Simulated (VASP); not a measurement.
Write the native input for VASP 6.6.1 that does the following.

```yaml
Task: single point
Functional: PBEsol
Potentials_or_basis: VASP PAW PBE potentials, release 64 (Sc_sv)
Cutoff: 500 eV
k_mesh: 10 × 10 × 10
Occupations: fermi-dirac, width 0.05 eV
Spin: collinear spin, zero start
Starting_moments: "[0.0] μB"
Fixed_moment: 0 μB
Dipole_correction: no
Further_INCAR_settings: ALGO = Normal; EDIFF = 1e-06; NBANDS = 16
```

The structure of Sc lies in POSCAR:

```
Sc
1.0
    3.1529265091      0.0000000000      0.0000000000
    1.5764632546      2.7305144531      0.0000000000
    1.5764632546      0.9101714844      2.5743537146
Sc
1
Direct
    0.0000000000      0.0000000000      0.0000000000
```

This isn't the form of Sc at room conditions, which is hcp.

One way to write it, as run:

INCAR

```
PREC = Accurate ; ENCUT = 500
EDIFF = 1E-6 ; ISMEAR = -1
SIGMA = 0.05 ; LREAL = False
LASPH = True ; NELM = 200
ALGO = Normal ; ISIF = 2
LWAVE = False ; LCHARG = False
ISPIN = 2 ; MAGMOM = 0
LORBIT = 11 ; NUPDOWN = 0.0
LMAXMIX = 4 ; GGA = PS
NBANDS = 16 ; GGA_COMPAT = False
```

KPOINTS

```
regular mesh
0
Gamma
  10 10 10
```

Potentials or basis: VASP PAW PBE potentials, release 64 (Sc_sv).

Run with:

```sh
$ cat potpaw_PBE.64/Sc_sv/POTCAR > POTCAR
$ mpirun -np 1 vasp_std > vasp.out
```

Results of the run:

The pressure is 3.8 GPa. The net moment is 0.00 μB per cell. The valence electrons inside the program's atomic spheres are Sc 9.51.

Caveat: the cell stands under pressure; the PAW data sets were made with another functional, which shifts forces and pressure a little; the total moment is fixed, so each spin has its own Fermi level.

Run time: 27 s on 1 thread of Intel Xeon 8259CL, on a shared host, peak memory 0.16 GiB.
